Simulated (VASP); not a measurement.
# TiCo2 (Fd-3m) in VASP: further runs

Runs on TiCo2. Level: LDA. Tasks: single point.

Everything below comes from runs of VASP 6.6.1. Logs are shortened: lines on timing, memory, paths and dates and some standing lists are left out, and cuts for length are marked.

## 1. The cell of the first run

The structure is cubic, space group Fd-3m (No. 227). The conventional cell has a = 6.451 Å, b = 6.451 Å, c = 6.451 Å, α = 90.00°, β = 90.00°, γ = 90.00°. Within 3.5 Å of Ti (site symmetry -43m) lie 12 Co at 2.67 Å and 4 Ti at 2.79 Å. Within 3.0 Å of Co (site symmetry -3m) lie 6 Co at 2.28 Å and 6 Ti at 2.67 Å.

## 2. Single point, LDA (11.19 Å³/atom)

Contents of INCAR:

```
PREC     = Accurate       # precision mode
ENCUT    = 550            # plane-wave cutoff, eV
EDIFF    = 1E-6           # SCF threshold, eV
ISMEAR   = -1             # smearing method
SIGMA    = 0.15           # smearing width, eV
LREAL    = False          # projectors in reciprocal space
LASPH    = True           # aspherical terms in the spheres
NELM     = 300            # most SCF steps
ALGO     = All            # electronic algorithm
ISIF     = 2              # what is computed and relaxed
LWAVE    = False          # write WAVECAR
LCHARG   = False          # write CHGCAR
NBANDS   = 39             # bands
GGA_COMPAT= False        
ISEARCH  = 1            
KPAR     = 4
```

Contents of KPOINTS:

```
Automatic mesh
0
Gamma
  10 10 10
```

Contents of POSCAR:

```
TiCo2
1.0
    0.0000000000      3.2256218286      3.2256218286
    3.2256218286      0.0000000000      3.2256218286
    3.2256218286      3.2256218286      0.0000000000
Ti Co
2 4
Direct
    0.5000000000      0.5000000000      0.5000000000
    0.7500000000      0.7500000000      0.7500000000
    0.1250000000      0.1250000000      0.1250000000
    0.6250000000      0.1250000000      0.1250000000
    0.1250000000      0.1250000000      0.6250000000
    0.1250000000      0.6250000000      0.1250000000
```

Potentials or basis: VASP PAW LDA potentials, release 64 (Ti_sv, Co).

Run with:

```console
cat potpaw_LDA.64/Ti_sv/POTCAR potpaw_LDA.64/Co/POTCAR > POTCAR
mpirun -np 4 vasp_std > vasp.out
```

OUTCAR:

```text
PREC = Accurate
   ENCUT = 550
   EDIFF = 1E-6
   ISMEAR = -1
   LREAL = False
   LASPH = True
   NELM = 300
   ISIF = 2

 ion  position               nearest neighbor table
   1  0.500  0.500  0.500-   3 2.67   5 2.67   6 2.67   3 2.67   4 2.67   5 2.67   3 2.67   4 2.67
                             6 2.67   4 2.67   5 2.67   6 2.67   2 2.79   2 2.79   2 2.79   2 2.79
   2  0.750  0.750  0.750-   4 2.67   5 2.67   6 2.67   3 2.67   4 2.67   6 2.67   3 2.67   4 2.67
                             5 2.67   3 2.67   5 2.67   6 2.67   1 2.79   1 2.79   1 2.79   1 2.79
   3  0.125  0.125  0.125-   4 2.28   5 2.28   6 2.28   5 2.28   6 2.28   4 2.28   1 2.67   2 2.67
                             1 2.67   2 2.67   1 2.67   2 2.67
   4  0.625  0.125  0.125-   3 2.28   5 2.28   6 2.28   3 2.28   5 2.28   6 2.28   2 2.67   1 2.67
                             1 2.67   2 2.67   2 2.67   1 2.67
   5  0.125  0.125  0.625-   3 2.28   3 2.28   4 2.28   6 2.28   6 2.28   4 2.28   1 2.67   2 2.67
                             1 2.67   2 2.67   1 2.67   2 2.67
   6  0.125  0.625  0.125-   3 2.28   5 2.28   3 2.28   4 2.28   5 2.28   4 2.28   2 2.67   1 2.67
                             2 2.67   2 2.67   1 2.67   1 2.67

  LATTYP: Found a face centered cubic cell.
 ALAT       =     6.4512436572

  Lattice vectors:

 A1 = (   0.0000000000,   3.2256218286,   3.2256218286)
 A2 = (   3.2256218286,   0.0000000000,   3.2256218286)
 A3 = (   3.2256218286,   3.2256218286,   0.0000000000)

Analysis of symmetry for initial positions (statically):
=====================================================================
 Subroutine PRICEL returns:
 Original cell was already a primitive cell.

 Routine SETGRP: Setting up the symmetry group for a
 face centered cubic supercell.

 Subroutine GETGRP returns: Found 48 space group operations
 (whereof 24 operations were pure point group operations)
 out of a pool of 48 trial point group operations.

The static configuration has the point symmetry T_d .
 The point group associated with its full space group is O_h .

Analysis of symmetry for dynamics (positions and initial velocities):
=====================================================================
 Subroutine PRICEL returns:
 Original cell was already a primitive cell.

 Routine SETGRP: Setting up the symmetry group for a
 face centered cubic supercell.

 Subroutine GETGRP returns: Found 48 space group operations
 (whereof 24 operations were pure point group operations)
 out of a pool of 48 trial point group operations.

The dynamic configuration has the point symmetry T_d .
 The point group associated with its full space group is O_h .

 Subroutine INISYM returns: Found 48 space group operations
 (whereof 24 operations are pure point group operations),
 and found     1 'primitive' translations

----------------------------------------------------------------------------------------

                                     Primitive cell

  volume of cell :      67.1228

  direct lattice vectors                    reciprocal lattice vectors
     0.000000000  3.225621829  3.225621829    -0.155008872  0.155008872  0.155008872
     3.225621829  0.000000000  3.225621829     0.155008872 -0.155008872  0.155008872
     3.225621829  3.225621829  0.000000000     0.155008872  0.155008872 -0.155008872

  length of vectors
     4.561718137  4.561718137  4.561718137     0.268483241  0.268483241  0.268483241

  position of ions in fractional coordinates (direct lattice)
     0.500000000  0.500000000  0.500000000
     0.750000000  0.750000000  0.750000000
     0.125000000  0.125000000  0.125000000
     0.625000000  0.125000000  0.125000000
     0.125000000  0.125000000  0.625000000
     0.125000000  0.625000000  0.125000000

  ion indices of the primitive-cell ions
   primitive index   ion index
                 1           1
                 2           2
                 3           3
                 4           4
                 5           5
                 6           6

----------------------------------------------------------------------------------------

 KPOINTS: Automatic mesh

Automatic generation of k-mesh.
 Grid dimensions read from file:
 generate k-points for:   10   10   10

 Generating k-lattice:

  Cartesian coordinates                     Fractional coordinates (reciprocal lattice)
    -0.015500887  0.015500887  0.015500887     0.100000000  0.000000000  0.000000000
     0.015500887 -0.015500887  0.015500887     0.000000000  0.100000000  0.000000000
     0.015500887  0.015500887 -0.015500887     0.000000000  0.000000000  0.100000000

  Length of vectors
     0.026848324  0.026848324  0.026848324

  Shift w.r.t. Gamma in fractional coordinates (k-lattice)
     0.000000000  0.000000000  0.000000000

 Subroutine IBZKPT returns following result:
 ===========================================

 Found     47 irreducible k-points:

 Following reciprocal coordinates:
            Coordinates               Weight
  0.000000  0.000000  0.000000      1.000000
  0.100000  0.000000  0.000000      8.000000
  0.200000  0.000000  0.000000      8.000000
  0.300000  0.000000  0.000000      8.000000
  0.400000  0.000000  0.000000      8.000000
  0.500000  0.000000  0.000000      4.000000
[... 16 lines left out ...]
  0.300000  0.300000  0.000000      6.000000
  0.400000  0.300000  0.000000     24.000000
 [... further k-points ...]
   k-points           NKPTS =     47   k-points in BZ     NKDIM =     47   number of bands    NBANDS=     39
   number of dos      NEDOS =    301   number of ions     NIONS =      6
   total plane-waves  NPLWV =  46656
   dimension x,y,z NGX =    36 NGY =   36 NGZ =   36
   dimension x,y,z NGXF=    72 NGYF=   72 NGZF=   72
   ions per type =               2   4
   NGX,Y,Z   is equivalent  to a cutoff of  13.12, 13.12, 13.12 a.u.
   NGXF,Y,Z  is equivalent  to a cutoff of  26.24, 26.24, 26.24 a.u.
 SYSTEM =  unknown system
   PREC   = accura    normal or accurate (medium, high low for compatibility)
   ISTART =      0    job   : 0-new  1-cont  2-samecut
   ICHARG =      2    charge: 1-file 2-atom 10-const
   ISPIN  =      1    spin polarized calculation?
   LNONCOLLINEAR =      F non collinear calculations
   LSORBIT =      F    spin-orbit coupling
   LASPH  =      T    aspherical Exc in radial PAW
   ENCUT  =  550.0 eV  40.42 Ry    6.36 a.u.   8.72  8.72  8.72*2*pi/ulx,y,z
   NELM   =    300;   NELMIN=  2; NELMDL= -5     # of ELM steps
   EDIFF  = 0.1E-05   stopping-criterion for ELM
   LREAL  =      F    real-space projection
   EDIFFG = 0.1E-04   stopping-criterion for IOM
   NSW    =      0    number of steps for IOM
   IBRION =     -1    ionic relax: 0-MD 1-quasi-New 2-CG
   NFREE  =      0    steps in history (QN), initial steepest desc. (CG)
   ISIF   =      2    stress and relaxation
   ISYM   =      2    0-nonsym 1-usesym 2-fastsym
   POTIM  = 0.5000    time-step for ionic-motion
   TEBEG  =    0.0;   TEEND  =   0.0 temperature during run
   PSTRESS=    0.0 pullay stress
   NELECT =      60.0000    total number of electrons
   NUPDOWN=      -1.0000    fix difference up-down
   EMIN   =  10.00;   EMAX   =-10.00  energy-range for DOS
   EFERMI =   0.00;   METHOD = LEGACY
   ISMEAR =    -1;   SIGMA  =   0.15  broadening in eV -4-tet -1-fermi 0-gaus
   EFERMI_NEDOS =   21; number of points for ismear=-14 and -15
   IALGO  =     58    algorithm
   IMIX   =      4    mixing-type and parameters
     AMIX     =   0.40;   BMIX     =  1.00
     AMIX_MAG =   1.60;   BMIX_MAG =  1.00
  volume/ion in A,a.u.               =      11.19        75.49
  Fermi-wavevector in a.u.,A,eV,Ry     =   1.577012  2.980121 33.837259  2.486968
  Thomas-Fermi vector in A             =   2.677759
   LORBIT       =      0    0 simple, 1 ext, 2 COOP (PROOUT), +10 PAW based schemes
   GGA     = CA    functional components
   LHFCALC =     F    Hartree Fock is set to
   AEXX    =    0.0000 exact exchange contribution
   IVDW    =     0    specifies the selected vdW correction
   LEPSILON=     F    determine dielectric tensor
   LRPA    =     F    only Hartree local field effects (RPA)
 non-spin polarized calculation
  energy-cutoff  :      550.00
  volume of cell :       67.12
 maximum number of plane-waves:      1989
   NGX = 17   NGY = 17   NGZ = 17

 number of electron      60.0000030 magnetization

 Free energy of the ion-electron system (eV)
  ---------------------------------------------------
  ext. energy  EPLUGINS =         0.00000000
  ---------------------------------------------------
  free energy    TOTEN  =       -52.36687034 eV

  energy without entropy =      -51.79363207  energy(sigma->0) =      -52.08025121

 E-fermi :  11.1720     XC(G=0): -13.7422

 val. band max:       11.1700265036   @ k =   0.5000   0.5000   0.0000
 cond. band min:      11.1733023672   @ k =   0.5000   0.4000   0.1000
 fundamental gap:      0.0032758636
 Fermi energy:        11.1720103272

 k-point     1 :       0.0000    0.0000    0.0000
  band No.  band energies     occupation
      1     -45.0795      2.00000
      2     -44.9423      2.00000
      3     -21.8073      2.00000
      4     -21.8073      2.00000
      5     -21.8073      2.00000
      6     -21.5348      2.00000
[... 31 lines left out ...]
     38      12.7734      0.00005
     39      14.0588      0.00000

 k-point     2 :       0.1000    0.0000    0.0000
  band No.  band energies     occupation
      1     -45.0769      2.00000
      2     -44.9448      2.00000
      3     -21.8102      2.00000
      4     -21.8102      2.00000
      5     -21.8063      2.00000
      6     -21.5366      2.00000
[... 913 lines left out ...]
     38      13.6001      0.00000
     39      14.1884      0.00000

 k-point    24 :       0.4000    0.3000    0.0000
  band No.  band energies     occupation
      1     -45.0409      2.00000
      2     -44.9805      2.00000
      3     -21.8583      2.00000
      4     -21.8550      2.00000
      5     -21.7340      2.00000
      6     -21.6140      2.00000
[... 31 lines left out ...]
     38      13.5170      0.00000
     39      14.1929      0.00000

 [... further k-points ...]

------------------------ aborting loop because EDIFF is reached ----------------------------------------

  FORCE on cell =-STRESS in cart. coord.  units (eV):
  Direction    XX          YY          ZZ          XY          YZ          ZX
  --------------------------------------------------------------------------------------
  -------------------------------------------------------------------------------------
  Total        1.9250240      1.9250240      1.9250240      0.0000000      0.0000000     -0.0000000
  in kB       45.9490348     45.9490348     45.9490348      0.0000000      0.0000000     -0.0000000
  external PRESSURE =      45.9490348 kB  Pullay stress =       0.0000000 kB

 VOLUME and BASIS-vectors are now :
 -----------------------------------------------------------------------------
  energy-cutoff  :      550.00
  volume of cell :       67.12
      direct lattice vectors                 reciprocal lattice vectors
     0.000000000  3.225621829  3.225621829    -0.155008872  0.155008872  0.155008872
     3.225621829  0.000000000  3.225621829     0.155008872 -0.155008872  0.155008872
     3.225621829  3.225621829  0.000000000     0.155008872  0.155008872 -0.155008872

 POSITION                                       TOTAL-FORCE (eV/Angst)
 -----------------------------------------------------------------------------------
      3.22562      3.22562      3.22562        -0.000000     -0.000000     -0.000000
      4.83843      4.83843      4.83843         0.000000      0.000000      0.000000
      0.80641      0.80641      0.80641        -0.000000      0.000000     -0.000000
      0.80641      2.41922      2.41922        -0.000000      0.000000     -0.000000
      2.41922      2.41922      0.80641        -0.000000      0.000000     -0.000000
      2.41922      0.80641      2.41922        -0.000000      0.000000     -0.000000
 -----------------------------------------------------------------------------------
    total drift:                                0.000000      0.000000      0.000000

  FREE ENERGIE OF THE ION-ELECTRON SYSTEM (eV)
  ---------------------------------------------------
  free  energy   TOTEN  =       -52.3668703417 eV

  energy  without entropy=      -51.7936016829  energy(sigma->0) =      -52.08023601
```

Wall time 40 s (4 MPI ranks of Intel Xeon 6975P-C (Granite Rapids), shared host); peak memory 0.35 GiB.

What came out:

```
Free energy            : -52.3669 eV
Pressure               : 4.6 GPa
Band gap on the k mesh : zero (bands 30 and 31 overlap by 0.85 eV)
```

Levels at points of the mesh, in eV from the Fermi level:
| k point | band 28 | band 29 | band 30 | band 31 | band 32 | band 33 |
| --- | --- | --- | --- | --- | --- | --- |
| (0.00, 0.00, 0.00) | -0.69 | -0.61 | -0.61 | -0.61 | 0.92 | 0.92 |
| (0.50, 0.00, 0.00) | -0.40 | -0.40 | 0.13 | 0.13 | 0.64 | 0.64 |
| (0.50, 0.50, 0.00) | -0.62 | -0.57 | -0.57 | 0.00 | 0.00 | 0.99 |

Caveat: the cell stands under pressure; the run has no spin polarisation.

[end of part 1 of 2]
